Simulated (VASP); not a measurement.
Set up this calculation in VASP 6.6.1, as the native input.

- Task: single point
- Functional: PBE
- Potentials or basis: VASP PAW PBE potentials, release 64 (Ru_pv, Pd)
- Cutoff: 500 eV
- k mesh: 6 × 6 × 6
- Occupations: gaussian, width 0.1 eV
- Spin: no spin polarisation
- Dipole correction: no
- Further INCAR settings: ALGO = Normal; EDIFF = 1e-06; NBANDS = 43

The structure of Pd2Ru lies in POSCAR:

```
Pd2Ru
1.0
    0.0000000000      3.5999628724      3.5999628724
    3.5999628724      0.0000000000      3.5999628724
    3.5999628724      3.5999628724      0.0000000000
Ru Pd
2 4
Direct
    0.5000000000      0.5000000000      0.5000000000
    0.7500000000      0.7500000000      0.7500000000
    0.1250000000      0.1250000000      0.1250000000
    0.6250000000      0.1250000000      0.1250000000
    0.1250000000      0.1250000000      0.6250000000
    0.1250000000      0.6250000000      0.1250000000
```

These files were run (other wordings do the same):

INCAR

```
SYSTEM = Pd2Ru
PREC = Accurate
ENCUT = 500
EDIFF = 1E-6
ISMEAR = 0
SIGMA = 0.1
LREAL = .False.
LASPH = .True.
NELM = 120
ALGO = Normal
ISIF = 2
LWAVE = .False.
LCHARG = .True.
GGA = PE
LELF = .True.
LVHAR = .True.
NBANDS = 43
GGA_COMPAT = .False.
```

KPOINTS

```
Automatic mesh
0
Gamma
  6 6 6
  0 0 0
```

Potentials or basis: VASP PAW PBE potentials, release 64 (Ru_pv, Pd).

The run is started by

```console
$ cat potpaw_PBE.64/Ru_pv/POTCAR potpaw_PBE.64/Pd/POTCAR > POTCAR
$ mpirun -np 1 vasp_std > vasp.out
```

Results of the run:

```json
{"Pressure": "-0.3 GPa", "Band gap on the k mesh": "zero (bands 34 and 35 overlap by 0.50 eV)"}
```

Run time: 70 s on 1 thread of Intel Xeon 8481C, on a shared host, peak memory 0.26 GiB.
